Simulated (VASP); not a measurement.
# GaCo (Pm-3m) in VASP: single point with LDA

Aim: the single point of GaCo with LDA.

Program: VASP 6.6.1. These are calculated values, not measurements. Logs are shortened: lines on timing, memory, paths and dates and some standing lists are left out, and cuts for length are marked.

## 1. The cell of the first run

It takes space group Pm-3m (No. 221, cubic). The conventional cell has a = 2.878 Å, b = 2.878 Å, c = 2.878 Å, α = 90.00°, β = 90.00°, γ = 90.00°. Within 3.3 Å of Ga (site symmetry m-3m) lie 8 Co at 2.49 Å and 6 Ga at 2.88 Å. Co (site symmetry m-3m) has 8 Ga at 2.49 Å and 6 Co at 2.88 Å within 3.3 Å.

## 2. Single point, LDA, collinear spin, ferromagnetic start

File INCAR:

```
SYSTEM = GaCo
PREC = Accurate
ENCUT = 600
EDIFF = 1E-6
ISMEAR = -1
SIGMA = 0.08
LREAL = .False.
LASPH = .True.
NELM = 200
ALGO = Normal
ISIF = 2
LWAVE = .False.
LCHARG = .False.
ISPIN = 2
MAGMOM = 0 2
LORBIT = 11
LMAXMIX = 4
NBANDS = 22
GGA_COMPAT = .False.
```

File KPOINTS:

```
Automatic mesh
0
Gamma
  12 12 12
  0 0 0
```

File POSCAR:

```
GaCo
1.0
    2.8780000000      0.0000000000      0.0000000000
    0.0000000000      2.8780000000      0.0000000000
    0.0000000000      0.0000000000      2.8780000000
Ga Co
1 1
Direct
    0.5000000000      0.5000000000      0.5000000000
    0.0000000000      0.0000000000      0.0000000000
```

Potentials or basis: VASP PAW LDA potentials, release 64 (Ga_d, Co).

Started as:

```sh
$ cat potpaw_LDA.64/Ga_d/POTCAR potpaw_LDA.64/Co/POTCAR > POTCAR
$ mpirun -np 1 vasp_std > vasp.out
```

OUTCAR:

```text
SYSTEM = GaCo
   PREC = Accurate
   ENCUT = 600
   EDIFF = 1E-6
   ISMEAR = -1
   LREAL = .False.
   LASPH = .True.
   NELM = 200
   ISIF = 2
   ISPIN = 2
   LORBIT = 11

 ion  position               nearest neighbor table
   1  0.500  0.500  0.500-   2 2.49   2 2.49   2 2.49   2 2.49   2 2.49   2 2.49   2 2.49   2 2.49

   2  0.000  0.000  0.000-   1 2.49   1 2.49   1 2.49   1 2.49   1 2.49   1 2.49   1 2.49   1 2.49

  LATTYP: Found a simple cubic cell.
 ALAT       =     2.8780000000

  Lattice vectors:

 A1 = (   2.8780000000,   0.0000000000,   0.0000000000)
 A2 = (   0.0000000000,   2.8780000000,   0.0000000000)
 A3 = (   0.0000000000,   0.0000000000,   2.8780000000)

Analysis of symmetry for initial positions (statically):
=====================================================================
 Subroutine PRICEL returns:
 Original cell was already a primitive cell.

 Routine SETGRP: Setting up the symmetry group for a
 simple cubic supercell.

 Subroutine GETGRP returns: Found 48 space group operations
 (whereof 48 operations were pure point group operations)
 out of a pool of 48 trial point group operations.

The static configuration has the point symmetry O_h .

Analysis of symmetry for dynamics (positions and initial velocities):
=====================================================================
 Subroutine PRICEL returns:
 Original cell was already a primitive cell.

 Routine SETGRP: Setting up the symmetry group for a
 simple cubic supercell.

 Subroutine GETGRP returns: Found 48 space group operations
 (whereof 48 operations were pure point group operations)
 out of a pool of 48 trial point group operations.

The dynamic configuration has the point symmetry O_h .

Analysis of structural, dynamic, and magnetic symmetry:
=====================================================================
 Subroutine PRICEL returns:
 Original cell was already a primitive cell.

 Routine SETGRP: Setting up the symmetry group for a
 simple cubic supercell.

 Subroutine GETGRP returns: Found 48 space group operations
 (whereof 48 operations were pure point group operations)
 out of a pool of 48 trial point group operations.

The overall configuration has the point symmetry O_h .

 Subroutine INISYM returns: Found 48 space group operations
 (whereof 48 operations are pure point group operations),
 and found     1 'primitive' translations

----------------------------------------------------------------------------------------

                                     Primitive cell

  volume of cell :      23.8381

  direct lattice vectors                    reciprocal lattice vectors
     2.878000000  0.000000000  0.000000000     0.347463516  0.000000000  0.000000000
     0.000000000  2.878000000  0.000000000     0.000000000  0.347463516  0.000000000
     0.000000000  0.000000000  2.878000000     0.000000000  0.000000000  0.347463516

  length of vectors
     2.878000000  2.878000000  2.878000000     0.347463516  0.347463516  0.347463516

  position of ions in fractional coordinates (direct lattice)
     0.500000000  0.500000000  0.500000000
     0.000000000  0.000000000  0.000000000

  ion indices of the primitive-cell ions
   primitive index   ion index
                 1           1
                 2           2

----------------------------------------------------------------------------------------

 KPOINTS: Automatic mesh

Automatic generation of k-mesh.
 Grid dimensions read from file:
 generate k-points for:   12   12   12

 Generating k-lattice:

  Cartesian coordinates                     Fractional coordinates (reciprocal lattice)
     0.028955293  0.000000000  0.000000000     0.083333333  0.000000000  0.000000000
     0.000000000  0.028955293  0.000000000     0.000000000  0.083333333  0.000000000
     0.000000000  0.000000000  0.028955293     0.000000000  0.000000000  0.083333333

  Length of vectors
     0.028955293  0.028955293  0.028955293

  Shift w.r.t. Gamma in fractional coordinates (k-lattice)
     0.000000000  0.000000000  0.000000000

 Subroutine IBZKPT returns following result:
 ===========================================

 Found     84 irreducible k-points:

 Following reciprocal coordinates:
            Coordinates               Weight
  0.000000  0.000000  0.000000      1.000000
  0.083333  0.000000  0.000000      6.000000
  0.166667  0.000000  0.000000      6.000000
  0.250000  0.000000  0.000000      6.000000
  0.333333  0.000000  0.000000      6.000000
  0.416667  0.000000  0.000000      6.000000
[... 16 lines left out ...]
  0.333333  0.333333  0.000000     12.000000
  0.416667  0.333333  0.000000     24.000000
 [... further k-points ...]
   k-points           NKPTS =     84   k-points in BZ     NKDIM =     84   number of bands    NBANDS=     22
   number of dos      NEDOS =    301   number of ions     NIONS =      2
   total plane-waves  NPLWV =  13824
   dimension x,y,z NGX =    24 NGY =   24 NGZ =   24
   dimension x,y,z NGXF=    48 NGYF=   48 NGZF=   48
   ions per type =               1   1
   NGX,Y,Z   is equivalent  to a cutoff of  13.86, 13.86, 13.86 a.u.
   NGXF,Y,Z  is equivalent  to a cutoff of  27.73, 27.73, 27.73 a.u.
 SYSTEM =  GaCo
   PREC   = accura    normal or accurate (medium, high low for compatibility)
   ISTART =      0    job   : 0-new  1-cont  2-samecut
   ICHARG =      2    charge: 1-file 2-atom 10-const
   ISPIN  =      2    spin polarized calculation?
   LNONCOLLINEAR =      F non collinear calculations
   LSORBIT =      F    spin-orbit coupling
   LASPH  =      T    aspherical Exc in radial PAW
   ENCUT  =  600.0 eV  44.10 Ry    6.64 a.u.   5.75  5.75  5.75*2*pi/ulx,y,z
   NELM   =    200;   NELMIN=  2; NELMDL= -5     # of ELM steps
   EDIFF  = 0.1E-05   stopping-criterion for ELM
   LREAL  =      F    real-space projection
   EDIFFG = 0.1E-04   stopping-criterion for IOM
   NSW    =      0    number of steps for IOM
   IBRION =     -1    ionic relax: 0-MD 1-quasi-New 2-CG
   NFREE  =      0    steps in history (QN), initial steepest desc. (CG)
   ISIF   =      2    stress and relaxation
   ISYM   =      2    0-nonsym 1-usesym 2-fastsym
   POTIM  = 0.5000    time-step for ionic-motion
   TEBEG  =    0.0;   TEEND  =   0.0 temperature during run
   PSTRESS=    0.0 pullay stress
   NELECT =      22.0000    total number of electrons
   NUPDOWN=      -1.0000    fix difference up-down
   EMIN   =  10.00;   EMAX   =-10.00  energy-range for DOS
   EFERMI =   0.00;   METHOD = LEGACY
   ISMEAR =    -1;   SIGMA  =   0.08  broadening in eV -4-tet -1-fermi 0-gaus
   EFERMI_NEDOS =   21; number of points for ismear=-14 and -15
   IALGO  =     38    algorithm
   IMIX   =      4    mixing-type and parameters
     AMIX     =   0.40;   BMIX     =  1.00
     AMIX_MAG =   1.60;   BMIX_MAG =  1.00
  volume/ion in A,a.u.               =      11.92        80.43
  Fermi-wavevector in a.u.,A,eV,Ry     =   1.593890  3.012015 34.565389  2.540484
  Thomas-Fermi vector in A             =   2.692049
   LORBIT       =     11    0 simple, 1 ext, 2 COOP (PROOUT), +10 PAW based schemes
   GGA     = CA    functional components
   LHFCALC =     F    Hartree Fock is set to
   AEXX    =    0.0000 exact exchange contribution
   IVDW    =     0    specifies the selected vdW correction
   LEPSILON=     F    determine dielectric tensor
   LRPA    =     F    only Hartree local field effects (RPA)
 spin polarized calculation
  energy-cutoff  :      600.00
  volume of cell :       23.84
 maximum number of plane-waves:       840
 NGX is ok and might be reduce to    24

 number of electron      22.0000018 magnetization       0.0094180

 number of electron      22.0000018 magnetization      -0.0001922

 Free energy of the ion-electron system (eV)
  ---------------------------------------------------
  ext. energy  EPLUGINS =         0.00000000
  ---------------------------------------------------
  free energy    TOTEN  =       -12.47662179 eV

  energy without entropy =      -12.45068594  energy(sigma->0) =      -12.46365386

 E-fermi :   9.4775     XC(G=0): -13.5395

 val. band max:        9.4669997925   @ k =   0.5000   0.3333   0.2500
 cond. band min:       9.5015455256   @ k =   0.5000   0.3333   0.0833
 fundamental gap:      0.0345457331
 Fermi energy:         9.4774936123

 spin component 1

 k-point     1 :       0.0000    0.0000    0.0000
  band No.  band energies     occupation
      1      -5.7257      1.00000
      2      -5.7257      1.00000
      3      -5.3828      1.00000
      4      -5.3828      1.00000
      5      -5.3828      1.00000
      6      -2.5464      1.00000
[... 14 lines left out ...]
     21      34.6098      0.00000
     22      34.6098      0.00000
[... 552 lines left out ...]
  band No.  band energies     occupation
      1      -5.6463      1.00000
      2      -5.5938      1.00000
      3      -5.4843      1.00000
      4      -5.4615      1.00000
      5      -5.3123      1.00000
      6       2.2186      1.00000
[... 14 lines left out ...]
     21      32.4172      0.00000
     22      33.9732      0.00000

 [... further k-points ...]

 spin component 2

 k-point     1 :       0.0000    0.0000    0.0000
  band No.  band energies     occupation
      1      -5.7258      1.00000
      2      -5.7258      1.00000
      3      -5.3829      1.00000
      4      -5.3829      1.00000
      5      -5.3829      1.00000
      6      -2.5463      1.00000
[... 14 lines left out ...]
     21      34.6099      0.00000
     22      34.6099      0.00000
[... 552 lines left out ...]
  band No.  band energies     occupation
      1      -5.6464      1.00000
      2      -5.5939      1.00000
      3      -5.4844      1.00000
      4      -5.4616      1.00000
      5      -5.3124      1.00000
      6       2.2186      1.00000
[... 14 lines left out ...]
     21      32.4174      0.00000
     22      33.9733      0.00000

 [... further k-points ...]

------------------------ aborting loop because EDIFF is reached ----------------------------------------

  FORCE on cell =-STRESS in cart. coord.  units (eV):
  Direction    XX          YY          ZZ          XY          YZ          ZX
  --------------------------------------------------------------------------------------
  -------------------------------------------------------------------------------------
  Total       -1.9124482     -1.9124482     -1.9124482      0.0000000     -0.0000000      0.0000000
  in kB     -128.5369212   -128.5369212   -128.5369212      0.0000000     -0.0000000      0.0000000
  external PRESSURE =    -128.5369212 kB  Pullay stress =       0.0000000 kB

 VOLUME and BASIS-vectors are now :
 -----------------------------------------------------------------------------
  energy-cutoff  :      600.00
  volume of cell :       23.84
      direct lattice vectors                 reciprocal lattice vectors
     2.878000000  0.000000000  0.000000000     0.347463516  0.000000000  0.000000000
     0.000000000  2.878000000  0.000000000     0.000000000  0.347463516  0.000000000
     0.000000000  0.000000000  2.878000000     0.000000000  0.000000000  0.347463516

 POSITION                                       TOTAL-FORCE (eV/Angst)
 -----------------------------------------------------------------------------------
      1.43900      1.43900      1.43900         0.000000      0.000000      0.000000
      0.00000      0.00000      0.00000         0.000000      0.000000      0.000000
 -----------------------------------------------------------------------------------
    total drift:                                0.000000      0.000000     -0.000000

  FREE ENERGIE OF THE ION-ELECTRON SYSTEM (eV)
  ---------------------------------------------------
  free  energy   TOTEN  =       -12.4766217871 eV

  energy  without entropy=      -12.4506859413  energy(sigma->0) =      -12.46365386

 total charge

# of ion       s       p       d       tot
------------------------------------------
    1        0.858   0.891  10.051  11.800
    2        0.389   0.448   7.529   8.366
--------------------------------------------------
tot          1.247   1.339  17.580  20.166

 magnetization (x)

# of ion       s       p       d       tot
------------------------------------------
    1       -0.000  -0.000   0.000  -0.000
    2        0.000   0.000  -0.000  -0.000
--------------------------------------------------
tot         -0.000   0.000  -0.000  -0.000
```

It took 74 s on 1 thread of Intel Xeon 8481C, shared host; peak memory 0.2 GiB.

What came out:

```yaml
Free_energy: -12.4766 eV
Pressure: -12.9 GPa
Band_gap_on_the_k_mesh: zero (filled and empty bands overlap)
Net_moment: 0.00 μB per cell
Valence_electrons_inside_the_program's_atomic_spheres: Ga 11.80; Co 8.37
```

Levels at points of the mesh, in eV from the Fermi level:
Spin up:
| k point | band 9 | band 10 | band 11 | band 12 | band 13 | band 14 |
| --- | --- | --- | --- | --- | --- | --- |
| (0.00, 0.00, 0.00) | -0.68 | -0.68 | -0.68 | 5.20 | 5.20 | 5.20 |
| (0.50, 0.00, 0.00) | -1.70 | -1.70 | -0.67 | 0.12 | 10.60 | 10.60 |
| (0.50, 0.50, 0.00) | -2.43 | -1.17 | -1.17 | -0.24 | 2.28 | 3.21 |
| (0.50, 0.50, 0.50) | -0.20 | -0.20 | 0.54 | 3.96 | 3.96 | 3.96 |
Spin down:
```csv
k point,band 9,band 10,band 11,band 12,band 13,band 14
"(0.00, 0.00, 0.00)",-0.68,-0.68,-0.68,5.20,5.20,5.20
"(0.50, 0.00, 0.00)",-1.70,-1.70,-0.67,0.12,10.60,10.60
"(0.50, 0.50, 0.00)",-2.43,-1.17,-1.17,-0.24,2.28,3.21
"(0.50, 0.50, 0.50)",-0.20,-0.20,0.54,3.96,3.96,3.96
```

Caveat: the cell stands under tension; the moments typed at the start vanished in this run.

The gap in the log of VASP goes by the Fermi energy; the results here count the filled bands.